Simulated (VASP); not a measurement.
# VPbF3 (P4mm) in VASP: relaxation of cell and atoms with r2SCAN+U

Aim: the relaxation of cell and atoms of VPbF3 with r2SCAN+U.

Program: VASP 6.6.1. These are calculated values, not measurements. Logs are shortened: lines on timing, memory, paths and dates and some standing lists are left out, and cuts for length are marked.

## 1. The cell of the first run

It takes space group P4mm (No. 99, tetragonal). The conventional cell has a = 4.003 Å, b = 4.003 Å, c = 4.922 Å, α = 90.00°, β = 90.00°, γ = 90.00°. Pb (site symmetry 4mm) has 8 F at 2.52 to 3.01 Å within 3.3 Å. V (site symmetry 4mm) has 5 F at 1.76 to 2.09 Å within 2.3 Å. F (site symmetry 4mm) has 1 V at 1.76 Å within 2.3 Å. Within 2.9 Å of F (site symmetry 2mm) lie 2 V at 2.09 Å and 2 Pb at 2.52 Å and 4 F at 2.83 Å.

## 2. Relaxation of cell and atoms, r2SCAN+U

The input, POSCAR:

```
VPbF3
1.0
    4.0030850000      0.0000000000      0.0000000000
    0.0000000000      4.0030850000      0.0000000000
    0.0000000000      0.0000000000      4.9216800000
Pb V F
1 1 3
Direct
    0.0000000000      0.0000000000      0.0000000000
    0.5000000000      0.5000000000      0.5668000000
    0.5000000000      0.5000000000      0.2102000000
    0.5000000000      0.0000000000      0.6889000000
    0.0000000000      0.5000000000      0.6889000000
```

The input, INCAR.step1:

```
SYSTEM = VPbF3
  PREC = Accurate
  ENCUT = 660
  ISMEAR = -1
  SIGMA = 0.1
  LREAL = .False.
  LASPH = .True.
  NELM = 200
  LMAXMIX = 4
  LDAU = .True.
  LDAUTYPE = 2
  LDAUL = -1 2 -1
  LDAUU = 0 3.77 0
  LDAUJ = 0 0 0
  GGA = PE
  ALGO = Normal
  EDIFF = 1E-5
  LWAVE = .True.
  LCHARG = .False.
  GGA_COMPAT = .False.
  IBRION = 2
  ISIF = 3
  EDIFFG = -0.005
  NELMIN = 4
  NSW = 100
  KPAR = 4
```

The input, INCAR.step2:

```
SYSTEM = VPbF3
  PREC = Accurate
  ENCUT = 660
  EDIFF = 1E-7
  ISMEAR = -1
  SIGMA = 0.1
  LREAL = .False.
  LASPH = .True.
  NELM = 200
  ALGO = Normal
  ISIF = 3
  LWAVE = .False.
  LCHARG = .False.
  LMAXMIX = 4
  LDAU = .True.
  LDAUTYPE = 2
  LDAUL = -1 2 -1
  LDAUU = 0 3.77 0
  LDAUJ = 0 0 0
  LDAUPRINT = 1
  METAGGA = R2SCAN
  LMIXTAU = .True.
  IBRION = 2
  NSW = 80
  EDIFFG = -0.03
  ISTART = 1
  GGA_COMPAT = .False.
  NELMIN = 4
  KPAR = 4
```

The input, KPOINTS:

```
regular mesh
0
Gamma
  8 8 7
  0 0 0
```

Potentials or basis: VASP PAW PBE potentials, release 64 (Pb_d, V_sv, F).

On the command line:

```bash
cat potpaw_PBE.64/Pb_d/POTCAR potpaw_PBE.64/V_sv/POTCAR potpaw_PBE.64/F/POTCAR > POTCAR
cp INCAR.step1 INCAR
mpirun -np 4 vasp_std > vasp.out
cp INCAR.step2 INCAR
mpirun -np 4 vasp_std > vasp.out
```

OUTCAR:

```text
SYSTEM = VPbF3
   PREC = Accurate
   ENCUT = 660
   EDIFF = 1E-7
   ISMEAR = -1
   LREAL = .False.
   LASPH = .True.
   NELM = 200
   ISIF = 3
   METAGGA = R2SCAN
   IBRION = 2
   NSW = 80
   EDIFFG = -0.03
   ISTART = 1
   NELMIN = 4

 ion  position               nearest neighbor table
   1  0.000  0.000  0.000-   4 2.52   5 2.52   5 2.52   4 2.52   3 3.01   3 3.01   3 3.01   3 3.01

   2  0.500  0.500  0.567-   3 1.76   4 2.09   5 2.09   4 2.09   5 2.09
   3  0.500  0.500  0.210-   2 1.76   1 3.01   1 3.01   1 3.01   1 3.01
   4  0.500  0.000  0.689-   2 2.09   2 2.09   1 2.52   1 2.52
   5  0.000  0.500  0.689-   2 2.09   2 2.09   1 2.52   1 2.52

  LATTYP: Found a simple tetragonal cell.
 ALAT       =     4.0030850000
 C/A-ratio  =     1.2294717699

  Lattice vectors:

 A1 = (   4.0030850000,   0.0000000000,   0.0000000000)
 A2 = (   0.0000000000,   4.0030850000,   0.0000000000)
 A3 = (   0.0000000000,   0.0000000000,   4.9216800000)

Analysis of symmetry for initial positions (statically):
=====================================================================
 Subroutine PRICEL returns:
 Original cell was already a primitive cell.

 Routine SETGRP: Setting up the symmetry group for a
 simple tetragonal supercell.

 Subroutine GETGRP returns: Found  8 space group operations
 (whereof  8 operations were pure point group operations)
 out of a pool of 16 trial point group operations.

The static configuration has the point symmetry C_4v.

Analysis of symmetry for dynamics (positions and initial velocities):
=====================================================================
 Subroutine PRICEL returns:
 Original cell was already a primitive cell.

 Routine SETGRP: Setting up the symmetry group for a
 simple tetragonal supercell.

 Subroutine GETGRP returns: Found  8 space group operations
 (whereof  8 operations were pure point group operations)
 out of a pool of 16 trial point group operations.

The dynamic configuration has the point symmetry C_4v.

 Subroutine INISYM returns: Found  8 space group operations
 (whereof  8 operations are pure point group operations),
 and found     1 'primitive' translations

----------------------------------------------------------------------------------------

                                     Primitive cell

  volume of cell :      78.8684

  direct lattice vectors                    reciprocal lattice vectors
     4.003085000  0.000000000  0.000000000     0.249807336  0.000000000  0.000000000
     0.000000000  4.003085000  0.000000000     0.000000000  0.249807336  0.000000000
     0.000000000  0.000000000  4.921680000     0.000000000  0.000000000  0.203182653

  length of vectors
     4.003085000  4.003085000  4.921680000     0.249807336  0.249807336  0.203182653

  position of ions in fractional coordinates (direct lattice)
     0.000000000  0.000000000  0.000000000
     0.500000000  0.500000000  0.566800000
     0.500000000  0.500000000  0.210200000
     0.500000000  0.000000000  0.688900000
     0.000000000  0.500000000  0.688900000

  ion indices of the primitive-cell ions
   primitive index   ion index
                 1           1
                 2           2
                 3           3
                 4           4
                 5           5

----------------------------------------------------------------------------------------

 KPOINTS: regular mesh

Automatic generation of k-mesh.
 Grid dimensions read from file:
 generate k-points for:    8    8    7

 Generating k-lattice:

  Cartesian coordinates                     Fractional coordinates (reciprocal lattice)
     0.031225917  0.000000000  0.000000000     0.125000000  0.000000000  0.000000000
     0.000000000  0.031225917  0.000000000     0.000000000  0.125000000  0.000000000
     0.000000000  0.000000000  0.029026093     0.000000000  0.000000000  0.142857143

  Length of vectors
     0.031225917  0.031225917  0.029026093

  Shift w.r.t. Gamma in fractional coordinates (k-lattice)
     0.000000000  0.000000000  0.000000000

 Subroutine IBZKPT returns following result:
 ===========================================

 Found     60 irreducible k-points:

 Following reciprocal coordinates:
            Coordinates               Weight
  0.000000  0.000000  0.000000      1.000000
  0.125000  0.000000  0.000000      4.000000
  0.250000  0.000000  0.000000      4.000000
  0.375000  0.000000  0.000000      4.000000
  0.500000  0.000000  0.000000      2.000000
  0.125000  0.125000  0.000000      4.000000
[... 16 lines left out ...]
  0.375000  0.125000  0.142857     16.000000
  0.500000  0.125000  0.142857      8.000000
 [... further k-points ...]
   k-points           NKPTS =     60   k-points in BZ     NKDIM =     60   number of bands    NBANDS=     28
   number of dos      NEDOS =    301   number of ions     NIONS =      5
   total plane-waves  NPLWV =  54432
   dimension x,y,z NGX =    36 NGY =   36 NGZ =   42
   dimension x,y,z NGXF=    72 NGYF=   72 NGZF=   84
   ions per type =               1   1   3
   NGX,Y,Z   is equivalent  to a cutoff of  14.95, 14.95, 14.19 a.u.
   NGXF,Y,Z  is equivalent  to a cutoff of  29.90, 29.90, 28.37 a.u.
 SYSTEM =  VPbF3
   PREC   = accura    normal or accurate (medium, high low for compatibility)
   ISTART =      1    job   : 0-new  1-cont  2-samecut
   ICHARG =      0    charge: 1-file 2-atom 10-const
   ISPIN  =      1    spin polarized calculation?
   LNONCOLLINEAR =      F non collinear calculations
   LSORBIT =      F    spin-orbit coupling
   LASPH  =      T    aspherical Exc in radial PAW
   ENCUT  =  660.0 eV  48.51 Ry    6.96 a.u.   8.39  8.39 10.31*2*pi/ulx,y,z
   NELM   =    200;   NELMIN=  4; NELMDL=  0     # of ELM steps
   EDIFF  = 0.1E-06   stopping-criterion for ELM
   LREAL  =      F    real-space projection
   EDIFFG = -.3E-01   stopping-criterion for IOM
   NSW    =     80    number of steps for IOM
   IBRION =      2    ionic relax: 0-MD 1-quasi-New 2-CG
   NFREE  =      1    steps in history (QN), initial steepest desc. (CG)
   ISIF   =      3    stress and relaxation
   ISYM   =      2    0-nonsym 1-usesym 2-fastsym
   POTIM  = 0.5000    time-step for ionic-motion
   TEBEG  =    0.0;   TEEND  =   0.0 temperature during run
   PSTRESS=    0.0 pullay stress
   NELECT =      48.0000    total number of electrons
   NUPDOWN=      -1.0000    fix difference up-down
   EMIN   =  10.00;   EMAX   =-10.00  energy-range for DOS
   EFERMI =   0.00;   METHOD = LEGACY
   ISMEAR =    -1;   SIGMA  =   0.10  broadening in eV -4-tet -1-fermi 0-gaus
   EFERMI_NEDOS =   21; number of points for ismear=-14 and -15
   IALGO  =     38    algorithm
   IMIX   =      4    mixing-type and parameters
     AMIX     =   0.40;   BMIX     =  1.00
     AMIX_MAG =   1.60;   BMIX_MAG =  1.00
  volume/ion in A,a.u.               =      15.77       106.45
  Fermi-wavevector in a.u.,A,eV,Ry     =   1.387355  2.621721 26.187863  1.924754
  Thomas-Fermi vector in A             =   2.511584
   LORBIT       =      0    0 simple, 1 ext, 2 COOP (PROOUT), +10 PAW based schemes
 LDA+U is selected, type is set to LDAUTYPE =  2
   angular momentum for each species LDAUL =    -1    2   -1
   U (eV)           for each species LDAUU =   0.0  3.8  0.0
   J (eV)           for each species LDAUJ =   0.0  0.0  0.0
   METAGGA = R2SCAN    functional components
   LHFCALC =     F    Hartree Fock is set to
   AEXX    =    0.0000 exact exchange contribution
   IVDW    =     0    specifies the selected vdW correction
   LEPSILON=     F    determine dielectric tensor
   LRPA    =     F    only Hartree local field effects (RPA)
 conjugate gradient relaxation of ions
 non-spin polarized calculation
  energy-cutoff  :      660.00
  volume of cell :       78.87
 maximum number of plane-waves:      3052
 NGX is ok and might be reduce to    36
   NGX = 17   NGY = 17   NGZ = 21

--------------------------------------- Ionic step        1  -------------------------------------------

 number of electron      47.9999990 magnetization

 Free energy of the ion-electron system (eV)
  ---------------------------------------------------
  ext. energy  EPLUGINS =         0.00000000
  ---------------------------------------------------
  free energy    TOTEN  =       -85.20981783 eV

  energy without entropy =      -85.09507985  energy(sigma->0) =      -85.15244884

 E-fermi :   6.7239     XC(G=0): -10.5703

 val. band max:        6.7198879919   @ k =   0.5000   0.2500   0.4286
 cond. band min:       6.7347221382   @ k =   0.5000   0.1250   0.1429
 fundamental gap:      0.0148341463
 Fermi energy:         6.7239363927
[... 1608 lines left out ...]
     27       6.3388      0.00001
     28       6.4794      0.00000

 [... further k-points ...]

[... ionic steps 4 to 42 ...]

--------------------------------------- Ionic step       43  -------------------------------------------

 number of electron      48.0000003 magnetization

------------------------ aborting loop because EDIFF is reached ----------------------------------------
[... 67 lines left out ...]
  FREE ENERGIE OF THE ION-ELECTRON SYSTEM (eV)
  ---------------------------------------------------
  free  energy   TOTEN  =       -86.4690966166 eV

  energy  without entropy=      -86.4173639236  energy(sigma->0) =      -86.44323027

atom =   2  type =  2  l = 2

 onsite density matrix

spin component  1

  0.9361 -0.0000 -0.0000  0.0000  0.0000
 -0.0000  0.0675  0.0000 -0.0000 -0.0000
 -0.0000  0.0000  0.2514  0.0000  0.0000
  0.0000 -0.0000  0.0000  0.0675  0.0000
  0.0000 -0.0000  0.0000  0.0000  0.1258

spin component  2

  0.9361 -0.0000 -0.0000  0.0000  0.0000
 -0.0000  0.0675  0.0000 -0.0000 -0.0000
 -0.0000  0.0000  0.2514  0.0000  0.0000
  0.0000 -0.0000  0.0000  0.0675  0.0000
  0.0000 -0.0000  0.0000  0.0000  0.1258

 occupancies and eigenvectors

  o =  0.0675  v =  0.0000 -0.1679 -0.0000  0.9858  0.0000  0.0000  0.0000  0.0000  0.0000  0.0000      0.0000  0.0000  0.0000  0.0000  0.0000  0.0000  0.0000  0.0000  0.0000  0.0000
  o =  0.0675  v =  0.0000  0.0000  0.0000  0.0000  0.0000  0.0000 -0.1679 -0.0000  0.9858  0.0000      0.0000  0.0000  0.0000  0.0000  0.0000  0.0000  0.0000  0.0000  0.0000  0.0000
  o =  0.0675  v =  0.0000 -0.9858 -0.0000 -0.1679 -0.0000  0.0000  0.0000  0.0000  0.0000  0.0000      0.0000  0.0000  0.0000  0.0000  0.0000  0.0000  0.0000  0.0000  0.0000  0.0000
  o =  0.0675  v =  0.0000  0.0000  0.0000  0.0000  0.0000  0.0000 -0.9858 -0.0000 -0.1679 -0.0000      0.0000  0.0000  0.0000  0.0000  0.0000  0.0000  0.0000  0.0000  0.0000  0.0000
  o =  0.1258  v =  0.0000  0.0000  0.0000  0.0000  0.0000  0.0000  0.0000 -0.0000 -0.0000  1.0000      0.0000  0.0000  0.0000  0.0000  0.0000  0.0000  0.0000  0.0000  0.0000  0.0000
  o =  0.1258  v =  0.0000  0.0000 -0.0000 -0.0000  1.0000  0.0000  0.0000  0.0000  0.0000  0.0000      0.0000  0.0000  0.0000  0.0000  0.0000  0.0000  0.0000  0.0000  0.0000  0.0000
  o =  0.2514  v =  0.0000  0.0000 -1.0000  0.0000  0.0000  0.0000  0.0000  0.0000  0.0000  0.0000      0.0000  0.0000  0.0000  0.0000  0.0000  0.0000  0.0000  0.0000  0.0000  0.0000
  o =  0.2514  v =  0.0000  0.0000  0.0000  0.0000  0.0000  0.0000  0.0000 -1.0000  0.0000  0.0000      0.0000  0.0000  0.0000  0.0000  0.0000  0.0000  0.0000  0.0000  0.0000  0.0000
  o =  0.9361  v =  0.0000  0.0000  0.0000  0.0000  0.0000  1.0000  0.0000  0.0000  0.0000  0.0000      0.0000  0.0000  0.0000  0.0000  0.0000  0.0000  0.0000  0.0000  0.0000  0.0000
  o =  0.9361  v =  1.0000  0.0000  0.0000  0.0000  0.0000  0.0000  0.0000  0.0000  0.0000  0.0000      0.0000  0.0000  0.0000  0.0000  0.0000  0.0000  0.0000  0.0000  0.0000  0.0000

--------------------------------------- Ionic step       45  -------------------------------------------

 number of electron      48.0000017 magnetization

 Free energy of the ion-electron system (eV)
  ---------------------------------------------------
  ext. energy  EPLUGINS =         0.00000000
  ---------------------------------------------------
  free energy    TOTEN  =       -86.46930147 eV

  energy without entropy =      -86.41757305  energy(sigma->0) =      -86.44343726

 E-fermi :   4.0013     XC(G=0):  -9.4954

 val. band max:        3.9787707854   @ k =   0.5000   0.3750   0.4286
 cond. band min:       4.0175249842   @ k =   0.2500   0.2500   0.4286
 fundamental gap:      0.0387541988
 Fermi energy:         4.0013249677
[... 776 lines left out ...]
  FREE ENERGIE OF THE ION-ELECTRON SYSTEM (eV)
  ---------------------------------------------------
  free  energy   TOTEN  =       -86.4693014651 eV

  energy  without entropy=      -86.4175730504  energy(sigma->0) =      -86.44343726

 reached required accuracy - stopping structural energy minimisation
```

Run time: 88 min. Hardware: 4 MPI ranks of Intel Xeon 6975P-C (Granite Rapids), shared host; peak memory 0.39 GiB.

What came out:

- Free energy: -86.4693 eV
- Relaxed volume: 19.35 Å³/atom
- Relaxed cell: a = 3.867 Å, b = 3.867 Å, c = 6.472 Å, α = 90.00°, β = 90.00°, γ = 90.00°
- Space group after relaxing (to 0.1 Å): P4mm (No. 99)
- Energy gained by relaxing: 251.9 meV/atom
- Ionic steps: 45
- Pressure after relaxing: 0.0 GPa
- Largest force after relaxing: 0.012 eV/Å
- Band gap on the k mesh: zero (bands 24 and 25 overlap by 0.84 eV)

Forces on the atoms (eV/Å):
```
Pb   0.000  0.000  0.012
V    0.000  0.000  0.004
F    0.000  0.000 -0.004
F    0.000  0.000 -0.006
F    0.000  0.000 -0.006
```

Stress tensor (GPa, compression positive):
```
-0.06  0.00  0.00
 0.00 -0.06  0.00
 0.00  0.00  0.07
```

The path:
```
step  energy change (eV)  largest force (eV/Å)  pressure (GPa)  volume (Å³)
   1              0.0000                3.0931           10.54        78.87
   3             -0.4322                0.7802            0.08        85.47
   5             -0.5722                0.2558           -2.04        87.43
   7             -0.5869                0.4023           -2.67        88.53
   9             -0.6626                0.3944            0.28        85.18
  11             -0.6811                0.3274            0.72        84.91
  13             -0.7104                0.7400            0.21        86.15
  15             -0.9549                1.2602           -1.33        91.72
  17             -1.1525                0.8648           -2.40        96.55
  19             -1.1841                0.3218           -1.83        97.12
  21             -1.1955                0.2938           -0.98        96.36
  23             -1.2104                0.2725            0.36        94.47
  25             -1.2245                0.4848           -0.23        95.20
  27             -1.2316                0.2427           -0.46        95.28
  29             -1.2350                0.3164           -0.29        95.08
  31             -1.2403                0.1509            0.76        94.17
  33             -1.2510                0.1302            0.31        95.46
  35             -1.2543                0.1326           -0.09        96.65
  37             -1.2554                0.1120            0.07        96.72
  39             -1.2581                0.0695           -0.19        97.34
  41             -1.2586                0.0470           -0.08        97.08
  43             -1.2589                0.0521            0.16        96.77
  45             -1.2595                0.0121           -0.01        96.76
```

Final structure:
```yaml
crystal:
  lattice:
    - [3.86659, 0.00000, 0.00000]
    - [0.00000, 3.86659, 0.00000]
    - [0.00000, 0.00000, 6.47178]
  atoms:
    - { symbol: Pb, position: [0.00000, 0.00000, 0.00518] }
    - { symbol: V, position: [0.50000, 0.50000, 0.58168] }
    - { symbol: F, position: [0.50000, 0.50000, 0.30251] }
    - { symbol: F, position: [0.50000, 0.00000, 0.63272] }
    - { symbol: F, position: [0.00000, 0.50000, 0.63272] }
```

Eigenvalues of the final occupation matrices:
```csv
site,spin,trace,eigenvalues
site 2 d,1,1.45,0.07 0.07 0.13 0.25 0.94
site 2 d,2,1.45,0.07 0.07 0.13 0.25 0.94
```

Caveat: the volume moved by over 15 % at a fixed basis, so the end points are rough; the PAW data sets were made with another functional, which shifts forces and pressure a little; spin-orbit coupling is left out, which moves the levels of the heavy elements; the run has no spin polarisation; U without spin polarisation on a metal has little footing.

The gap in the log of VASP goes by the Fermi energy; the results here count the filled bands.